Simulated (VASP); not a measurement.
# KV2 (Fm-3m) in VASP: single point with PBE

Aim: the single point of KV2 with PBE.

Program: VASP 6.6.1. These are calculated values, not measurements. Logs are shortened: lines on timing, memory, paths and dates and some standing lists are left out, and cuts for length are marked.

## Step 1: The cell of the first run

Symmetry: Fm-3m, No. 225, cubic system. Conventional cell: a = 7.440 Å, b = 7.440 Å, c = 7.440 Å, α = 90.00°, β = 90.00°, γ = 90.00°. K (site symmetry m-3m) has 8 V at 3.22 Å within 4.2 Å. V (site symmetry -43m) has 4 K at 3.22 Å and 6 V at 3.72 Å within 4.2 Å.

## Step 2: Single point, PBE, collinear spin, ferromagnetic start

INCAR

```
SYSTEM = KV2
PREC = Accurate
ENCUT = 500
EDIFF = 1E-6
ISMEAR = 0
SIGMA = 0.1
LREAL = .FALSE.
LASPH = .TRUE.
NELM = 200
ALGO = Normal
ISIF = 2
LWAVE = .FALSE.
LCHARG = .FALSE.
ISPIN = 2
MAGMOM = 0.2 0.2 3.78 3.78 3.78 3.78
LORBIT = 11
LMAXMIX = 4
GGA = PE
NBANDS = 48
GGA_COMPAT = .FALSE.
```

KPOINTS

```
Automatic mesh
0
G
  6 6 6
  0 0 0
```

POSCAR

```
KV2
1.0
    0.0000000000      3.7199084795      3.7199084795
    3.7199084795      3.7199084795      0.0000000000
   -3.7199084795      7.4398169589     -3.7199084795
K V
2 4
Direct
    0.0000000000      0.0000000000      1.0000000000
    0.5000000000      0.5000000000      0.5000000000
    0.3750000000      0.3750000000      0.8750000000
    0.8750000000      0.8750000000      0.3750000000
    0.1250000000      0.1250000000      0.6250000000
    0.6250000000      0.6250000000      0.1250000000
```

Potentials or basis: VASP PAW PBE potentials, release 64 (K_sv, V_sv).

Started as:

```sh
> cat potpaw_PBE.64/K_sv/POTCAR potpaw_PBE.64/V_sv/POTCAR > POTCAR
> mpirun -np 1 vasp_std > vasp.out
```

OUTCAR:

```text
SYSTEM = KV2
   PREC = Accurate
   ENCUT = 500
   EDIFF = 1E-6
   ISMEAR = 0
   LREAL = .FALSE.
   LASPH = .TRUE.
   NELM = 200
   ISIF = 2
   ISPIN = 2
   LORBIT = 11
   GGA = PE

 ion  position               nearest neighbor table
   1  0.000  0.000  0.000-   4 3.22   5 3.22   6 3.22   6 3.22   3 3.22   3 3.22   3 3.22   6 3.22

   2  0.500  0.500  0.500-   3 3.22   6 3.22   5 3.22   5 3.22   4 3.22   4 3.22   5 3.22   4 3.22

   3  0.375  0.375  0.875-   2 3.22   1 3.22   1 3.22   1 3.22
   4  0.875  0.875  0.375-   1 3.22   2 3.22   2 3.22   2 3.22
   5  0.125  0.125  0.625-   1 3.22   2 3.22   2 3.22   2 3.22
   6  0.625  0.625  0.125-   2 3.22   1 3.22   1 3.22   1 3.22

  LATTYP: Found a trigonal (rhomboedric) cell.
 ALAT       =     9.1118776646
 COS(alpha) =     0.8333333333

  Lattice vectors:

 A1 = (  -3.7199084795,   3.7199084794,  -7.4398169590)
 A2 = (  -7.4398169590,   3.7199084794,  -3.7199084795)
 A3 = (  -3.7199084795,   7.4398169589,  -3.7199084795)

Analysis of symmetry for initial positions (statically):
=====================================================================
 Subroutine PRICEL returns following result:

  LATTYP: Found a face centered cubic cell.
 ALAT       =     7.4398169589
[... 12 lines left out ...]
 Subroutine GETGRP returns: Found 12 space group operations
 (whereof 12 operations were pure point group operations)
 out of a pool of 12 trial point group operations.

The static configuration has the point symmetry D_3d.

Analysis of symmetry for dynamics (positions and initial velocities):
=====================================================================
 Subroutine PRICEL returns following result:

  LATTYP: Found a face centered cubic cell.
 ALAT       =     7.4398169589
[... 12 lines left out ...]
 Subroutine GETGRP returns: Found 12 space group operations
 (whereof 12 operations were pure point group operations)
 out of a pool of 12 trial point group operations.

The dynamic configuration has the point symmetry D_3d.

Analysis of structural, dynamic, and magnetic symmetry:
=====================================================================
 Subroutine PRICEL returns following result:

  LATTYP: Found a face centered cubic cell.
 ALAT       =     7.4398169589
[... 12 lines left out ...]
 Subroutine GETGRP returns: Found 12 space group operations
 (whereof 12 operations were pure point group operations)
 out of a pool of 12 trial point group operations.

The overall configuration has the point symmetry D_3d.

 Subroutine INISYM returns: Found 12 space group operations
 (whereof 12 operations are pure point group operations),
 and found     2 'primitive' translations

----------------------------------------------------------------------------------------

                                     Primitive cell

  volume of cell :     102.9501

  direct lattice vectors                    reciprocal lattice vectors
     0.000000000 -3.719908479  3.719908479     0.134411909 -0.134411909  0.134411909
    -3.719908479  0.000000000  3.719908479    -0.134411909  0.134411909  0.134411909
    -3.719908479 -3.719908479  0.000000000    -0.134411909 -0.134411909 -0.134411909

  length of vectors
     5.260745022  5.260745022  5.260745022     0.232808256  0.232808256  0.232808256

  position of ions in fractional coordinates (direct lattice)
     0.000000000  0.000000000  0.000000000
     0.250000000  0.250000000  0.250000000
     0.750000000  0.750000000  0.750000000

  ion indices of the primitive-cell ions
   primitive index   ion index
                 1           1
                 2           4
                 3           5

----------------------------------------------------------------------------------------

 KPOINTS: Automatic mesh

Automatic generation of k-mesh.
 Grid dimensions read from file:
 generate k-points for:    6    6    6

 Generating k-lattice:

  Cartesian coordinates                     Fractional coordinates (reciprocal lattice)
    -0.011200992  0.011200992  0.033602977     0.166666667  0.000000000  0.000000000
     0.033602977  0.011200992 -0.011200992     0.000000000  0.166666667  0.000000000
    -0.011200992  0.011200992 -0.011200992     0.000000000  0.000000000  0.166666667

  Length of vectors
     0.037149489  0.037149489  0.019400688

  Shift w.r.t. Gamma in fractional coordinates (k-lattice)
     0.000000000  0.000000000  0.000000000

 Subroutine IBZKPT returns following result:
 ===========================================

 Found     32 irreducible k-points:

 Following reciprocal coordinates:
            Coordinates               Weight
  0.000000  0.000000  0.000000      1.000000
  0.166667  0.000000 -0.000000      6.000000
  0.333333  0.000000  0.000000      6.000000
  0.500000  0.000000  0.000000      3.000000
  0.166667  0.166667  0.000000      6.000000
  0.333333  0.166667  0.000000     12.000000
[... 16 lines left out ...]
 -0.166667  0.500000  0.166667     12.000000
 -0.333333 -0.333333  0.166667      6.000000
 [... further k-points ...]
   k-points           NKPTS =     32   k-points in BZ     NKDIM =     32   number of bands    NBANDS=     48
   number of dos      NEDOS =    301   number of ions     NIONS =      6
   total plane-waves  NPLWV = 112000
   dimension x,y,z NGX =    40 NGY =   40 NGZ =   70
   dimension x,y,z NGXF=    80 NGYF=   80 NGZF=  140
   ions per type =               2   4
   NGX,Y,Z   is equivalent  to a cutoff of  12.64, 12.64, 12.77 a.u.
   NGXF,Y,Z  is equivalent  to a cutoff of  25.28, 25.28, 25.54 a.u.
 SYSTEM =  KV2
   PREC   = accura    normal or accurate (medium, high low for compatibility)
   ISTART =      0    job   : 0-new  1-cont  2-samecut
   ICHARG =      2    charge: 1-file 2-atom 10-const
   ISPIN  =      2    spin polarized calculation?
   LNONCOLLINEAR =      F non collinear calculations
   LSORBIT =      F    spin-orbit coupling
   LASPH  =      T    aspherical Exc in radial PAW
   ENCUT  =  500.0 eV  36.75 Ry    6.06 a.u.   9.59  9.59 16.61*2*pi/ulx,y,z
   NELM   =    200;   NELMIN=  2; NELMDL= -5     # of ELM steps
   EDIFF  = 0.1E-05   stopping-criterion for ELM
   LREAL  =      F    real-space projection
   EDIFFG = 0.1E-04   stopping-criterion for IOM
   NSW    =      0    number of steps for IOM
   IBRION =     -1    ionic relax: 0-MD 1-quasi-New 2-CG
   NFREE  =      0    steps in history (QN), initial steepest desc. (CG)
   ISIF   =      2    stress and relaxation
   ISYM   =      2    0-nonsym 1-usesym 2-fastsym
   POTIM  = 0.5000    time-step for ionic-motion
   TEBEG  =    0.0;   TEEND  =   0.0 temperature during run
   PSTRESS=    0.0 pullay stress
   NELECT =      70.0000    total number of electrons
   NUPDOWN=      -1.0000    fix difference up-down
   EMIN   =  10.00;   EMAX   =-10.00  energy-range for DOS
   EFERMI =   0.00;   METHOD = LEGACY
   ISMEAR =     0;   SIGMA  =   0.10  broadening in eV -4-tet -1-fermi 0-gaus
   EFERMI_NEDOS =   21; number of points for ismear=-14 and -15
   IALGO  =     38    algorithm
   IMIX   =      4    mixing-type and parameters
     AMIX     =   0.40;   BMIX     =  1.00
     AMIX_MAG =   1.60;   BMIX_MAG =  1.00
  volume/ion in A,a.u.               =      34.32       231.58
  Fermi-wavevector in a.u.,A,eV,Ry     =   1.142585  2.159173 17.762418  1.305501
  Thomas-Fermi vector in A             =   2.279283
   LORBIT       =     11    0 simple, 1 ext, 2 COOP (PROOUT), +10 PAW based schemes
   GGA     = PE    functional components
   LHFCALC =     F    Hartree Fock is set to
   AEXX    =    0.0000 exact exchange contribution
   IVDW    =     0    specifies the selected vdW correction
   LEPSILON=     F    determine dielectric tensor
   LRPA    =     F    only Hartree local field effects (RPA)
 spin polarized calculation
 Gauss-broadening in eV      SIGMA  =   0.10
  energy-cutoff  :      500.00
  volume of cell :      205.90
 maximum number of plane-waves:      5264
 NGX is ok and might be reduce to    40

 number of electron      69.9999966 magnetization      17.1039043

 Free energy of the ion-electron system (eV)
  ---------------------------------------------------
  ext. energy  EPLUGINS =         0.00000000
  ---------------------------------------------------
  free energy    TOTEN  =       -23.30258714 eV

  energy without entropy =      -23.21404706  energy(sigma->0) =      -23.25831710

 E-fermi :   1.9139     XC(G=0):  -8.0788

 val. band max:        1.9126914930   @ k =  -0.3333   0.3333   0.1667
 cond. band min:       1.9155101438   @ k =   0.3333   0.0000   0.1667
 fundamental gap:      0.0028186508
 Fermi energy:         1.9139172013

 spin component 1

 k-point     1 :       0.0000    0.0000    0.0000
  band No.  band energies     occupation
      1     -62.7100      1.00000
      2     -62.7089      1.00000
      3     -62.7089      1.00000
      4     -62.7079      1.00000
      5     -36.6292      1.00000
      6     -36.6287      1.00000
[... 1189 lines left out ...]
     46       2.0402      0.03708
     47       2.4111      0.00000

 [... further k-points ...]

 spin component 2

 k-point     1 :       0.0000    0.0000    0.0000
  band No.  band energies     occupation
      1     -59.6690      1.00000
      2     -59.6679      1.00000
      3     -59.6679      1.00000
      4     -59.6668      1.00000
      5     -33.6109      1.00000
      6     -33.6109      1.00000
[... 1189 lines left out ...]
     46       4.7054      0.00000
     47       4.7494      0.00000

 [... further k-points ...]

 [bands above 47 left out]

------------------------ aborting loop because EDIFF is reached ----------------------------------------

  FORCE on cell =-STRESS in cart. coord.  units (eV):
  Direction    XX          YY          ZZ          XY          YZ          ZX
  --------------------------------------------------------------------------------------
  -------------------------------------------------------------------------------------
  Total       -0.0422737     -0.0422737     -0.0422737      0.0276697      0.0276697     -0.0276697
  in kB       -0.3289457     -0.3289457     -0.3289457      0.2153073      0.2153073     -0.2153073
  external PRESSURE =      -0.3289457 kB  Pullay stress =       0.0000000 kB

 VOLUME and BASIS-vectors are now :
 -----------------------------------------------------------------------------
  energy-cutoff  :      500.00
  volume of cell :      205.90
      direct lattice vectors                 reciprocal lattice vectors
     0.000000000  3.719908479  3.719908479    -0.067205954  0.067205954  0.201617863
     3.719908479  3.719908479  0.000000000     0.201617863  0.067205954 -0.067205954
    -3.719908479  7.439816959 -3.719908479    -0.067205954  0.067205954 -0.067205954

 POSITION                                       TOTAL-FORCE (eV/Angst)
 -----------------------------------------------------------------------------------
      0.00000      0.00000      0.00000         0.000000      0.000000      0.000000
      0.00000      7.43982      0.00000         0.000000      0.000000      0.000000
     -1.85995      9.29977     -1.85995        -0.000697      0.000697     -0.000697
      1.85995      9.29977      1.85995        -0.000697      0.000697     -0.000697
     -1.85995      5.57986     -1.85995         0.000697     -0.000697      0.000697
      1.85995      5.57986      1.85995         0.000697     -0.000697      0.000697
 -----------------------------------------------------------------------------------
    total drift:                               -0.000000      0.000000     -0.000000

  FREE ENERGIE OF THE ION-ELECTRON SYSTEM (eV)
  ---------------------------------------------------
  free  energy   TOTEN  =       -23.3025871436 eV

  energy  without entropy=      -23.2140470607  energy(sigma->0) =      -23.25831710

 total charge

# of ion       s       p       d       tot
------------------------------------------
    1        1.995   5.564   0.068   7.627
    2        1.995   5.564   0.068   7.627
    3        2.235   6.000   3.104  11.339
    4        2.235   6.000   3.104  11.339
    5        2.235   6.000   3.104  11.339
    6        2.235   6.000   3.104  11.339
--------------------------------------------------
tot         12.930  35.129  12.551  60.610

 magnetization (x)

# of ion       s       p       d       tot
------------------------------------------
    1        0.011   0.036   0.056   0.102
    2        0.011   0.036   0.056   0.102
    3        0.068   0.034   3.063   3.166
    4        0.068   0.034   3.063   3.166
    5        0.068   0.034   3.063   3.166
    6        0.068   0.034   3.063   3.166
--------------------------------------------------
tot          0.296   0.207  12.365  12.868
```

It took 21 min on 1 thread of Intel Xeon 8259CL, shared host; peak memory 0.67 GiB.

What came out:

| Item | Value |
| --- | --- |
| Free energy | -23.3026 eV |
| Pressure | 0.0 GPa |
| Net moment | 17.10 μB per cell |
| Site moments | K +0.10; V +3.17 μB |
| Valence electrons inside the program's atomic spheres | K 7.63; V 11.34 |

Caveat: the highest band is partly filled, so the run has too few bands.
